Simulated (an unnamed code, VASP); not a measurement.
**Ga2Te2O in VASP and in the unnamed code**

The input INCAR:

```
SYSTEM = Ga2Te2O
  ALGO = Normal
  EDIFF = 1E-6
  EDIFFG = -0.08
  ENCUT = 600
  GGA = PE
  IBRION = 2
  ISIF = 3
  ISMEAR = 0
  LASPH = .TRUE.
  LCHARG = .FALSE.
  LREAL = .FALSE.
  LWAVE = .FALSE.
  NELM = 100
  NSW = 36
  PREC = Accurate
  SIGMA = 0.15
```

File KPOINTS:

```
k-points
0
G
  4 4 4
  0 0 0
```

Contents of POSCAR:

```
Ga2Te2O
1.0
   -2.0750000000      5.1000000000      2.6000000000
    2.0750000000     -5.1000000000      2.6000000000
    2.0750000000      5.1000000000     -2.6000000000
Ga Te O
2 2 1
Direct
    0.3450000000      0.0000000000      0.3450000000
    0.6550000000      0.0000000000      0.6550000000
    0.3800000000      0.2500000000      0.1300000000
    0.1200000000      0.2500000000      0.8700000000
    0.7000000000      0.2000000000      0.5000000000
```

Input for the unnamed code:

```yaml
crystal:
  lattice:
    - [-2.075, 5.1, 2.6]
    - [2.075, -5.1, 2.6]
    - [2.075, 5.1, -2.6]
  atoms:
    - { symbol: Ga, position: [0.345, 0.0, 0.345] }
    - { symbol: Ga, position: [0.655, 0.0, 0.655] }
    - { symbol: Te, position: [0.38, 0.25, 0.13] }
    - { symbol: Te, position: [0.12, 0.25, 0.87] }
    - { symbol: O, position: [0.7, 0.2, 0.5] }
basis:
  ecutwfc: 420
kpoints:
  mp_grid: { grid: [4, 4, 4] }
hamiltonian:
  xc: pbe
scf:
  occupations: { method: gaussian, width: 0.15 }
  lower_state_search: "off"
output:
  forces: true
  stress: true
  eigenvalues: true
relax:
  adjacent_minimum: "off"
  f_tol: 0.08
  max_steps: 16
  cell: { stress_tol: 0.8 }
```

Change from the starting cell: built by hand: ordered vacancy zincblende (Imm2 In2Te3) (Imm2, No. 44).

Alike in both runs: task relaxation of cell and atoms; functional PBE; k mesh 4 × 4 × 4; occupations gaussian, width 0.15 eV; no spin polarisation.

|  | VASP | unnamed code |
| --- | --- | --- |
| version | VASP 6.6.1 | unnamed code |
| potentials or method | VASP PAW PBE potentials, release 64 (Ga_d, Te, O), cutoff 600 eV | scalar-relativistic, plane waves, PAW |
| valence electrons in the cell | 44 | 64 |

```csv
,VASP,unnamed code,unnamed code less VASP
"gap on the k mesh at the Fermi level, each at its own relaxed structure (eV)",1.37,1.45,+0.075
relaxed volume (Å³/atom),27.92,28.45,+0.531
relaxed cell length with the largest relative difference (Å),6.803,6.816,+0.0136
```

VASP's potentials hold 44 valence electrons a cell and the unnamed code's 64, so a difference there can come from the potentials and not from the codes.

The k mesh is coarse, so the values compare programs but aren't converged. Neither program's run includes spin-orbit coupling. Noted on VASP's run: the volume moved by over 15 %.

How long it took:

- unnamed code: 53 s of wall time on 1 thread of an Intel Xeon Platinum 8488C (Sapphire Rapids), started by `dft run input.yaml --threads 1 --pin off --max-ram 2560MiB --backend cpu --events-out ev --progress --plain --runs-dir out`.

Each time is that of a single run on a shared host, so it is rough. The unnamed code's time covers its whole relaxation, of 9 steps. The unnamed code was a development build.
